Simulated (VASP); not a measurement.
Na2IF, 4 atoms in the cell. Symmetry: R-3m, No. 166, trigonal system. The conventional cell has a = 4.028 Å, b = 4.028 Å, c = 19.799 Å, α = 90.00°, β = 90.00°, γ = 120.00°. Within 3.5 Å of F (site symmetry -3m) lie 6 Na at 2.63 Å. Within 4.1 Å of I (site symmetry -3m) lie 6 Na at 3.12 Å and 6 I at 4.03 Å and 6 F at 4.04 Å. Within 3.5 Å of Na (site symmetry 3m) lie 3 F at 2.63 Å and 3 I at 3.12 Å and 3 Na at 3.38 Å. 

* Program: VASP 6.6.1
* Task: single point
* Functional: PBE
* Potentials or basis: VASP PAW PBE potentials, release 64 (F, I, Na_pv)
* Cutoff: 520 eV
* k mesh: 6 × 6 × 6
* Occupations: gaussian, width 0.01 eV
* Spin: no spin polarisation
* Dipole correction: no
* Further INCAR settings: ALGO = Normal; EDIFF = 1e-06; NBANDS = 22

Potentials or basis: VASP PAW PBE potentials, release 64 (F, I, Na_pv).

Launch:

```bash
$ cat potpaw_PBE.64/F/POTCAR potpaw_PBE.64/I/POTCAR potpaw_PBE.64/Na_pv/POTCAR > POTCAR
$ mpirun -np 1 vasp_std > vasp.out
```

Hardware: 1 thread of Intel Xeon 8259CL, on a shared host.

Question: Estimate the wall time of this run.

Answer: Wall time 4.8 min on 1 thread of Intel Xeon 8259CL (shared host), peak memory 0.41 GiB. Counts: scf iterations 13, k points 32.
